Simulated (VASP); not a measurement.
The system is TlBr.

```
CELL_PARAMETERS angstrom
3.98000 0.00000 0.00000
0.00000 3.98000 0.00000
0.00000 0.00000 3.98000
ATOMIC_POSITIONS crystal
Tl 0.00000 0.00000 0.00000
Br 0.50000 0.50000 0.50000
```

Base run:

| Quantity | Value |
| --- | --- |
| Program | VASP 6.6.1 |
| Functional | PBE-based global hybrid with 5 % exact exchange |
| Potentials or basis | VASP PAW PBE potentials, release 64 (Tl_d, Br) |
| Cutoff | 400 eV |
| k mesh | 4 × 4 × 4 |
| Occupations | gaussian, width 0.01 eV |
| Spin | no spin polarisation |

Its results: band gap on the k mesh 2.12 eV; pressure 1.2 GPa.

Question: The run is repeated on the same cell with these changes: functional from PBE-based global hybrid with 5 % exact exchange to PBE-based global hybrid with 20 % exact exchange; share of exact exchange from 0.05 to 0.2. What comes out?

Answer: Band gap on the k mesh 2.94 eV; pressure 0.8 GPa.

Caveats: the PAW data sets were made with another functional, which shifts forces and pressure a little; spin-orbit coupling is left out, which moves the levels of the heavy elements.

A k mesh can miss the band edges.

Cost: of two timed runs behind this (inputs of 2 atoms), the shorter took 4.1 min of wall time and the longer 6 min, on one MPI rank of AMD EPYC 7R43 (Zen 3). Launch command: `mpirun -np 1 vasp_std > vasp.out`. The hosts were shared with other jobs.
